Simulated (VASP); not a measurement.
# AlAs in VASP: a series of runs

Runs on AlAs. Level: PBE+D3(BJ). Tasks: single point.

Everything below comes from runs of VASP 6.6.1. Logs are shortened: lines on timing, memory, paths and dates and some standing lists are left out, and cuts for length are marked.

### Step 1. The cell of the first run

The cell holds a slab with vacuum, 4 atoms: a = 4.038 Å, b = 4.038 Å, c = 18.417 Å, α = 90.00°, β = 90.00°, γ = 120.00°.

### Step 2. Single point, PBE+D3(BJ) (layers slid over each other)

The input, INCAR:

```
ALGO     = Normal         # electronic algorithm
DIPOL    = 0.5 0.5 0.407
EDIFF    = 1E-6           # SCF threshold, eV
ENCUT    = 400            # plane-wave cutoff, eV
GGA      = PE             # functional
GGA_COMPAT= F            
IDIPOL   = 3            
ISIF     = 2              # what is computed and relaxed
ISMEAR   = 0              # smearing method
IVDW     = 12             # dispersion correction
LASPH    = T              # aspherical terms in the spheres
LCHARG   = F              # write CHGCAR
LDIPOL   = T            
LREAL    = F              # projectors in reciprocal space
LWAVE    = F              # write WAVECAR
NBANDS   = 16             # bands
NELM     = 120            # most SCF steps
NELMDL   = -8           
PREC     = Accurate       # precision mode
SIGMA    = 0.05           # smearing width, eV
```

The input, KPOINTS:

```
k-points
0
Gamma
  9 9 1
```

The input, POSCAR:

```
AlAs
1.0
    4.0381638196      0.0000000000      0.0000000000
   -2.0190819098      3.4971524524      0.0000000000
    0.0000000000      0.0000000000     18.4172774201
Al As
2 2
Direct
    0.3333333333      0.6666666667      0.2692384220
    1.3333333333     -0.3333333333      0.5694260439
    0.6666666667      0.3333333333      0.2443357885
    1.0000000000      0.0000000000      0.5445234103
```

Potentials or basis: VASP PAW PBE potentials, release 64 (Al, As).

The run is started by

```console
cat potpaw_PBE.64/Al/POTCAR potpaw_PBE.64/As/POTCAR > POTCAR
mpirun -np 1 vasp_std > vasp.out
```

OUTCAR:

```text
EDIFF = 1E-6
   ENCUT = 400
   GGA = PE
   ISIF = 2
   ISMEAR = 0
   IVDW = 12
   LASPH = T
   LREAL = F
   NELM = 120
   NELMDL = -8
   PREC = Accurate
 IVDW          = 12

 ion  position               nearest neighbor table
   1  0.333  0.667  0.269-   3 2.38   3 2.38   3 2.38
   2  0.333  0.667  0.569-   4 2.38   4 2.38   4 2.38
   3  0.667  0.333  0.244-   1 2.38   1 2.38   1 2.38
   4  0.000  0.000  0.545-   2 2.38   2 2.38   2 2.38

  LATTYP: Found a hexagonal cell.
 ALAT       =     4.0381638196
 C/A-ratio  =     4.5608049210

  Lattice vectors:

 A1 = (   4.0381638196,   0.0000000000,   0.0000000000)
 A2 = (  -2.0190819098,   3.4971524524,   0.0000000000)
 A3 = (   0.0000000000,   0.0000000000,  18.4172774201)

Analysis of symmetry for initial positions (statically):
=====================================================================
 Subroutine PRICEL returns:
 Original cell was already a primitive cell.

 Routine SETGRP: Setting up the symmetry group for a
 hexagonal supercell.

 Subroutine GETGRP returns: Found  6 space group operations
 (whereof  6 operations were pure point group operations)
 out of a pool of 24 trial point group operations.

The static configuration has the point symmetry C_3v.

Analysis of symmetry for dynamics (positions and initial velocities):
=====================================================================
 Subroutine PRICEL returns:
 Original cell was already a primitive cell.

 Routine SETGRP: Setting up the symmetry group for a
 hexagonal supercell.

 Subroutine GETGRP returns: Found  6 space group operations
 (whereof  6 operations were pure point group operations)
 out of a pool of 24 trial point group operations.

The dynamic configuration has the point symmetry C_3v.

 Subroutine INISYM returns: Found  6 space group operations
 (whereof  6 operations are pure point group operations),
 and found     1 'primitive' translations

----------------------------------------------------------------------------------------

                                     Primitive cell

  volume of cell :     260.0902

  direct lattice vectors                    reciprocal lattice vectors
     4.038163820  0.000000000  0.000000000     0.247637304  0.142973464  0.000000000
    -2.019081910  3.497152452  0.000000000     0.000000000  0.285946928  0.000000000
     0.000000000  0.000000000 18.417277420     0.000000000  0.000000000  0.054296842

  length of vectors
     4.038163820  4.038163820 18.417277420     0.285946928  0.285946928  0.054296842

  position of ions in fractional coordinates (direct lattice)
     0.333333333  0.666666667  0.269238422
     0.333333333  0.666666667  0.569426044
     0.666666667  0.333333333  0.244335789
     0.000000000  0.000000000  0.544523410

  ion indices of the primitive-cell ions
   primitive index   ion index
                 1           1
                 2           2
                 3           3
                 4           4

----------------------------------------------------------------------------------------

 KPOINTS: k-points

Automatic generation of k-mesh.
 Grid dimensions read from file:
 generate k-points for:    9    9    1

 Generating k-lattice:

  Cartesian coordinates                     Fractional coordinates (reciprocal lattice)
     0.027515256  0.015885940  0.000000000     0.111111111  0.000000000  0.000000000
     0.000000000  0.031771881  0.000000000     0.000000000  0.111111111  0.000000000
     0.000000000  0.000000000  0.054296842     0.000000000  0.000000000  1.000000000

  Length of vectors
     0.031771881  0.031771881  0.054296842

  Shift w.r.t. Gamma in fractional coordinates (k-lattice)
     0.000000000  0.000000000  0.000000000

 Subroutine IBZKPT returns following result:
 ===========================================

 Found     12 irreducible k-points:

 Following reciprocal coordinates:
            Coordinates               Weight
  0.000000  0.000000  0.000000      1.000000
  0.111111  0.000000  0.000000      6.000000
  0.222222  0.000000  0.000000      6.000000
  0.333333  0.000000  0.000000      6.000000
  0.444444  0.000000  0.000000      6.000000
  0.111111  0.111111  0.000000      6.000000
  0.222222  0.111111  0.000000     12.000000
  0.333333  0.111111  0.000000     12.000000
  0.444444  0.111111  0.000000      6.000000
  0.222222  0.222222  0.000000      6.000000
  0.333333  0.222222  0.000000     12.000000
  0.333333  0.333333  0.000000      2.000000
   k-points           NKPTS =     12   k-points in BZ     NKDIM =     12   number of bands    NBANDS=     16
   number of dos      NEDOS =    301   number of ions     NIONS =      4
   total plane-waves  NPLWV =  94080
   dimension x,y,z NGX =    28 NGY =   28 NGZ =  120
   dimension x,y,z NGXF=    56 NGYF=   56 NGZF=  240
   ions per type =               2   2
   NGX,Y,Z   is equivalent  to a cutoff of  11.53, 11.53, 10.83 a.u.
   NGXF,Y,Z  is equivalent  to a cutoff of  23.05, 23.05, 21.66 a.u.
 SYSTEM =  unknown system
   PREC   = accura    normal or accurate (medium, high low for compatibility)
   ISTART =      0    job   : 0-new  1-cont  2-samecut
   ICHARG =      2    charge: 1-file 2-atom 10-const
   ISPIN  =      1    spin polarized calculation?
   LNONCOLLINEAR =      F non collinear calculations
   LSORBIT =      F    spin-orbit coupling
   LASPH  =      T    aspherical Exc in radial PAW
   ENCUT  =  400.0 eV  29.40 Ry    5.42 a.u.   6.59  6.59 30.03*2*pi/ulx,y,z
   NELM   =    120;   NELMIN=  2; NELMDL= -8     # of ELM steps
   EDIFF  = 0.1E-05   stopping-criterion for ELM
   LREAL  =      F    real-space projection
   EDIFFG = 0.1E-04   stopping-criterion for IOM
   NSW    =      0    number of steps for IOM
   IBRION =     -1    ionic relax: 0-MD 1-quasi-New 2-CG
   NFREE  =      0    steps in history (QN), initial steepest desc. (CG)
   ISIF   =      2    stress and relaxation
   ISYM   =      2    0-nonsym 1-usesym 2-fastsym
   POTIM  = 0.5000    time-step for ionic-motion
   TEBEG  =    0.0;   TEEND  =   0.0 temperature during run
   PSTRESS=    0.0 pullay stress
   NELECT =      16.0000    total number of electrons
   NUPDOWN=      -1.0000    fix difference up-down
   EMIN   =  10.00;   EMAX   =-10.00  energy-range for DOS
   EFERMI =   0.00;   METHOD = LEGACY
   ISMEAR =     0;   SIGMA  =   0.05  broadening in eV -4-tet -1-fermi 0-gaus
   EFERMI_NEDOS =   21; number of points for ismear=-14 and -15
   IALGO  =     38    algorithm
   IMIX   =      4    mixing-type and parameters
     AMIX     =   0.40;   BMIX     =  1.00
     AMIX_MAG =   1.60;   BMIX_MAG =  1.00
  volume/ion in A,a.u.               =      65.02       438.79
  Fermi-wavevector in a.u.,A,eV,Ry     =   0.646259  1.221253  5.682489  0.417651
  Thomas-Fermi vector in A             =   1.714184
   LORBIT       =      0    0 simple, 1 ext, 2 COOP (PROOUT), +10 PAW based schemes
   GGA     = PE    functional components
   LHFCALC =     F    Hartree Fock is set to
   AEXX    =    0.0000 exact exchange contribution
   IVDW    =    12    specifies the selected vdW correction
   LEPSILON=     F    determine dielectric tensor
   LRPA    =     F    only Hartree local field effects (RPA)
 non-spin polarized calculation
 Gauss-broadening in eV      SIGMA  =   0.05
  energy-cutoff  :      400.00
  volume of cell :      260.09
 maximum number of plane-waves:      4789
 NGX is ok and might be reduce to    28
   NGX = 13   NGY = 13   NGZ = 61

 number of electron      15.9999998 magnetization

 dipolmoment           0.000000      0.000000     -0.127390 electrons x Angstroem

 Free energy of the ion-electron system (eV)
  ---------------------------------------------------
  ext. energy  EPLUGINS =         0.00000000
  ---------------------------------------------------
  free energy    TOTEN  =       -16.76198294 eV

  energy without entropy =      -16.76198294  energy(sigma->0) =      -16.76198294

 E-fermi :  -1.4362     XC(G=0):  -4.2549

 val. band max:       -1.6590654863   @ k =   0.3333   0.3333   0.0000
 cond. band min:      -0.6764407671   @ k =   0.0000   0.0000   0.0000
 fundamental gap:      0.9826247192
 Fermi energy:        -1.4361613328

 k-point     1 :       0.0000    0.0000    0.0000
  band No.  band energies     occupation
      1     -13.3424      2.00000
      2     -12.5339      2.00000
      3      -4.5542      2.00000
      4      -3.7116      2.00000
      5      -2.9962      2.00000
      6      -2.9962      2.00000
[... 8 lines left out ...]
     15       3.0226      0.00000
     16       3.1202      0.00000

 k-point     2 :       0.1111    0.0000    0.0000
  band No.  band energies     occupation
      1     -13.2432      2.00000
      2     -12.4348      2.00000
      3      -4.5357      2.00000
      4      -3.8461      2.00000
      5      -3.6635      2.00000
      6      -3.1684      2.00000
[... 8 lines left out ...]
     15       3.0461      0.00000
     16       3.1297      0.00000

 k-point     3 :       0.2222    0.0000    0.0000
  band No.  band energies     occupation
      1     -12.9651      2.00000
      2     -12.1567      2.00000
      3      -5.4951      2.00000
      4      -4.6896      2.00000
      5      -3.9392      2.00000
      6      -3.5355      2.00000
[... 8 lines left out ...]
     15       3.7228      0.00000
     16       3.8444      0.00000

 k-point     4 :       0.3333    0.0000    0.0000
  band No.  band energies     occupation
      1     -12.5821      2.00000
      2     -11.7737      2.00000
      3      -6.7164      2.00000
      4      -5.9080      2.00000
      5      -3.8755      2.00000
      6      -3.4455      2.00000
[... 8 lines left out ...]
     15       4.4058      0.00000
     16       5.0719      0.00000

 k-point     5 :       0.4444    0.0000    0.0000
  band No.  band energies     occupation
      1     -12.2693      2.00000
      2     -11.4611      2.00000
      3      -7.4750      2.00000
      4      -6.6663      2.00000
      5      -4.0679      2.00000
      6      -3.2596      2.00000
[... 8 lines left out ...]
     15       4.9228      0.00000
     16       5.3811      0.00000

 k-point     6 :       0.1111    0.1111    0.0000
  band No.  band energies     occupation
      1     -13.0541      2.00000
      2     -12.2457      2.00000
      3      -5.0985      2.00000
      4      -4.3029      2.00000
      5      -4.0030      2.00000
      6      -3.5559      2.00000
[... 8 lines left out ...]
     15       3.0901      0.00000
     16       3.8686      0.00000

 k-point     7 :       0.2222    0.1111    0.0000
  band No.  band energies     occupation
      1     -12.7190      2.00000
      2     -11.9107      2.00000
      3      -6.2234      2.00000
      4      -5.4154      2.00000
      5      -4.0875      2.00000
      6      -3.6247      2.00000
[... 8 lines left out ...]
     15       3.6087      0.00000
     16       4.1348      0.00000

 k-point     8 :       0.3333    0.1111    0.0000
  band No.  band energies     occupation
      1     -12.3549      2.00000
      2     -11.5466      2.00000
      3      -7.1571      2.00000
      4      -6.3485      2.00000
      5      -4.4581      2.00000
      6      -3.6500      2.00000
[... 8 lines left out ...]
     15       4.5147      0.00000
     16       4.7751      0.00000

 k-point     9 :       0.4444    0.1111    0.0000
  band No.  band energies     occupation
      1     -12.1828      2.00000
      2     -11.3745      2.00000
      3      -7.5305      2.00000
      4      -6.7218      2.00000
      5      -4.5870      2.00000
      6      -3.7789      2.00000
[... 8 lines left out ...]
     15       4.4198      0.00000
     16       4.9025      0.00000

 k-point    10 :       0.2222    0.2222    0.0000
  band No.  band energies     occupation
      1     -12.3905      2.00000
      2     -11.5822      2.00000
      3      -6.9110      2.00000
      4      -6.1024      2.00000
      5      -4.8474      2.00000
      6      -4.0393      2.00000
[... 8 lines left out ...]
     15       3.5455      0.00000
     16       3.8970      0.00000

 k-point    11 :       0.3333    0.2222    0.0000
  band No.  band energies     occupation
      1     -12.1344      2.00000
      2     -11.3261      2.00000
      3      -7.3626      2.00000
      4      -6.5537      2.00000
      5      -5.2961      2.00000
      6      -4.4881      2.00000
[... 8 lines left out ...]
     15       4.0983      0.00000
     16       4.7777      0.00000

 k-point    12 :       0.3333    0.3333    0.0000
  band No.  band energies     occupation
      1     -12.0409      2.00000
      2     -11.2327      2.00000
      3      -7.3896      2.00000
      4      -6.5806      2.00000
      5      -5.6752      2.00000
      6      -4.8673      2.00000
[... 8 lines left out ...]
     15       4.7433      0.00000
     16       4.7531      0.00000

------------------------ aborting loop because EDIFF is reached ----------------------------------------

 vacuum level on the upper side and lower side of the slab       (xc-potential included)        -0.998         0.583

 Edisp (eV)   -0.60008

 E8    (eV) :    -0.2676

  FORCE on cell =-STRESS in cart. coord.  units (eV):
  Direction    XX          YY          ZZ          XY          YZ          ZX
  --------------------------------------------------------------------------------------
  -------------------------------------------------------------------------------------
  Total       0.07035     0.07035    -0.34326     0.00000     0.00000     0.00000
  in kB       0.43336     0.43336    -2.11453     0.00000     0.00000     0.00000
  external pressure =       -0.42 kB  Pullay stress =        0.00 kB

 VOLUME and BASIS-vectors are now :
 -----------------------------------------------------------------------------
  energy-cutoff  :      400.00
  volume of cell :      260.09
      direct lattice vectors                 reciprocal lattice vectors
     4.038163820  0.000000000  0.000000000     0.247637304  0.142973464  0.000000000
    -2.019081910  3.497152452  0.000000000     0.000000000  0.285946928  0.000000000
     0.000000000  0.000000000 18.417277420     0.000000000  0.000000000  0.054296842

 POSITION                                       TOTAL-FORCE (eV/Angst)
 -----------------------------------------------------------------------------------
     -0.00000      2.33143      4.95864        -0.000000     -0.000000      0.040205
     -0.00000      2.33143     10.48728        -0.000000      0.000000     -0.015254
      2.01908      1.16572      4.50000         0.000000      0.000000      0.019884
      0.00000      0.00000     10.02864         0.000000      0.000000     -0.044835
 -----------------------------------------------------------------------------------
    total drift:                               -0.000000     -0.000000      0.000170

  FREE ENERGIE OF THE ION-ELECTRON SYSTEM (eV)
  ---------------------------------------------------
  free  energy   TOTEN  =       -17.3620633390 eV

  energy  without entropy=      -17.3620633390  energy(sigma->0) =      -17.36206334

 vacuum level on the upper side and lower side of the slab         2.114         3.763
```

Run time: 57 s. Hardware: 1 thread of Intel Xeon 8481C, shared host; peak memory 0.3 GiB.

What came out:

```yaml
Free_energy: -17.3621 eV
Largest_force: 0.045 eV/Å
Band_gap_on_the_k_mesh: 0.98 eV (least direct gap 1.32 eV)
Dispersion_energy_per_atom: -0.150 eV
```

Forces on the atoms (eV/Å):
```
Al   0.000  0.000  0.040
Al   0.000  0.000 -0.015
As   0.000  0.000  0.020
As   0.000  0.000 -0.045
```

Caveat: the cell differs from its parent crystal (layers slid over each other).

### Step 3. Single point, PBE+D3(BJ) (layers slid over each other)

The input, INCAR:

```
SYSTEM = AlAs
PREC     = Accurate       ! precision mode
ENCUT    = 400            ! plane-wave cutoff, eV
EDIFF    = 1E-6           ! SCF threshold, eV
ISMEAR   = 0              ! smearing method
SIGMA    = 0.05           ! smearing width, eV
LREAL    = .False.        ! projectors in reciprocal space
LASPH    = .True.         ! aspherical terms in the spheres
NELM     = 120            ! most SCF steps
ALGO     = Normal         ! electronic algorithm
ISIF     = 2              ! what is computed and relaxed
LWAVE    = .False.        ! write WAVECAR
LCHARG   = .False.        ! write CHGCAR
LDIPOL   = .True.       
IDIPOL   = 3            
DIPOL    = 0.5 0.5 0.365
GGA      = PE             ! functional
IVDW     = 12             ! dispersion correction
NBANDS   = 16             ! bands
GGA_COMPAT= .False.      
NELMDL   = -8
```

The input, KPOINTS:

```
Automatic mesh
0
Gamma
  9 9 1
  0 0 0
```

The input, POSCAR:

```
AlAs
1.0
    4.0381638196      0.0000000000      0.0000000000
   -2.0190819098      3.4971524524      0.0000000000
    0.0000000000      0.0000000000     18.4172774201
Al As
2 2
Direct
    0.3333333333      0.6666666667      0.2692384220
    1.0000000000      0.0000000000      0.4863518758
    0.6666666667      0.3333333333      0.2443357885
    0.6666666667      0.3333333333      0.4614492423
```

Potentials or basis: VASP PAW PBE potentials, release 64 (Al, As).

The run is started by

```console
cat potpaw_PBE.64/Al/POTCAR potpaw_PBE.64/As/POTCAR > POTCAR
mpirun -np 1 vasp_std > vasp.out
```

Run time: 2.2 min. Hardware: 1 thread of Intel Xeon 8481C, shared host; peak memory 0.3 GiB.

It converged, with:

```
Free energy                : -17.4111 eV
Largest force              : 0.138 eV/Å
Band gap on the k mesh     : 0.80 eV (least direct gap 1.13 eV)
Dispersion energy per atom : -0.185 eV
```

Forces in eV/Å, atoms in the order of the input:
```
Al   0.000  0.000  0.014
Al   0.000  0.000  0.131
As   0.000  0.000 -0.138
As   0.000  0.000 -0.007
```

Levels at points of the mesh, in eV from the valence-band top:
| k point | band 4 | band 5 | band 6 | band 7 | band 8 | band 9 | band 10 | band 11 | band 12 | band 13 |
| --- | --- | --- | --- | --- | --- | --- | --- | --- | --- | --- |
| (0.00, 0.00, 0.00) | -1.98 | -1.51 | -1.51 | -0.86 | -0.86 | 0.80 | 1.66 | 2.87 | 3.77 | 3.77 |

Caveat: the cell differs from its parent crystal (layers slid over each other).

(Part 1 of 2 ends here.)
